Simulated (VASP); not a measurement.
Set up this calculation in VASP 6.6.1, as the native input.

| Property | Result |
| --- | --- |
| Task | single point |
| Functional | PBE |
| Potentials or basis | VASP PAW PBE potentials, release 64 (Ba_sv, Ti_sv, O_h) |
| Cutoff | 1000 eV |
| k mesh | 7 × 7 × 7 |
| Occupations | fermi-dirac, width 0.05 eV |
| Spin | no spin polarisation |
| Dipole correction | no |
| k mesh for the DOS | 11 × 11 × 11 |
| Occupations for the DOS | tetrahedron |
| Further INCAR settings | ALGO = Normal; EDIFF = 1e-06; NBANDS = 28 |

BaTiO3:

```
CELL_PARAMETERS angstrom
2.82737 1.63238 2.31839
-2.82737 1.63238 2.31839
0.00000 -3.26476 2.31839
ATOMIC_POSITIONS crystal
Ba 0.00000 0.00000 0.00000
Ti 0.48450 0.48450 0.48450
O 0.50860 0.01750 0.50860
O 0.01750 0.50860 0.50860
O 0.50860 0.50860 0.01750
```

These files were run (other wordings do the same):

POSCAR

```
BaTiO3
1.0
    2.8273666084      1.6323808724      2.3183934932
   -2.8273666084      1.6323808724      2.3183934932
    0.0000000000     -3.2647617449      2.3183934932
Ba Ti O
1 1 3
Direct
    0.0000000000      0.0000000000      0.0000000000
    0.4845000000      0.4845000000      0.4845000000
    0.5086000000      0.0175000000      0.5086000000
    0.0175000000      0.5086000000      0.5086000000
    0.5086000000      0.5086000000      0.0175000000
```

INCAR.step1

```
SYSTEM = BaTiO3
ALGO = Normal
EDIFF = 1E-6
ENCUT = 1000
GGA = PE
GGA_COMPAT = .False.
ISIF = 2
ISMEAR = -1
LASPH = .True.
LCHARG = .True.
LMAXMIX = 4
LORBIT = 11
LREAL = .False.
LWAVE = .False.
NBANDS = 28
NEDOS = 2001
NELM = 120
PREC = Accurate
SIGMA = 0.05
```

KPOINTS.step1

```
k-points
0
Gamma
  7 7 7
  0 0 0
```

INCAR.step2

```
SYSTEM = BaTiO3
ALGO = Normal
EDIFF = 1E-6
ENCUT = 1000
GGA = PE
GGA_COMPAT = .False.
ICHARG = 11
ISIF = 2
ISMEAR = -5
LASPH = .True.
LCHARG = .False.
LMAXMIX = 4
LORBIT = 11
LREAL = .False.
LWAVE = .False.
NBANDS = 28
NEDOS = 2001
NELM = 120
PREC = Accurate
SIGMA = 0.05
```

KPOINTS.step2

```
k-points
0
Gamma
  11 11 11
  0 0 0
```

Potentials or basis: VASP PAW PBE potentials, release 64 (Ba_sv, Ti_sv, O_h).

Command:

```sh
$ cat potpaw_PBE.64/Ba_sv/POTCAR potpaw_PBE.64/Ti_sv/POTCAR potpaw_PBE.64/O_h/POTCAR > POTCAR
$ cp INCAR.step1 INCAR
$ cp KPOINTS.step1 KPOINTS
$ mpirun -np 1 vasp_std > vasp.out
$ cp INCAR.step2 INCAR
$ cp KPOINTS.step2 KPOINTS
$ mpirun -np 1 vasp_std > vasp.out
```

It gave:

```
Valence electrons inside the program's atomic spheres : Ba 7.99; Ti 10.30; O 3.37
```

Run time: 12 min on 1 thread of Intel(R) Xeon(R) Platinum 8259CL CPU @ 2.50GHz (Skylake/Cascade Lake), on a shared host, peak memory 0.76 GiB.
